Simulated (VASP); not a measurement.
A run of VASP 6.6.1 is set up as follows.

INCAR

```
SYSTEM = W
  ALGO = Normal
  EDIFF = 1E-8
  ENCUT = 520
  GGA = PE
  ISIF = 2
  ISMEAR = -1
  LASPH = .True.
  LCHARG = .False.
  LEFG = .True.
  LREAL = .False.
  LWAVE = .False.
  NBANDS = 13
  NELM = 100
  PREC = Accurate
  SIGMA = 0.08
```

Contents of KPOINTS:

```
k-points
0
Gamma
  14 14 14
  0 0 0
```

File POSCAR:

```
W
1.0
   -1.6132245933      1.6132245933      1.6132245933
    1.6132245933     -1.6132245933      1.6132245933
    1.6132245933      1.6132245933     -1.6132245933
W
1
Direct
    0.0000000000      0.0000000000      0.0000000000
```

Potentials or basis: VASP PAW PBE potentials, release 64 (W_sv).

The run is started by

```console
$ cat potpaw_PBE.64/W_sv/POTCAR > POTCAR
$ mpirun -np 1 vasp_std > vasp.out
```

(1) Estimate the band gap on the k mesh.

(2) What does it give for the pressure?

Answers

(1) zero (band 7 reaches 15.38 eV, above the bottom of band 8 at 9.48 eV).

(2) -10.6 GPa.

Caveat: without QUAD_EFG the Cq values of the log hold for a quadrupole moment of 1 mb, not for the nuclei; spin-orbit coupling is left out, which moves the levels of the heavy elements.

The VASP run behind this took 12 s on one MPI rank of Intel Xeon Platinum 8488C (Sapphire Rapids). The host was shared with other jobs, which can slow a run.
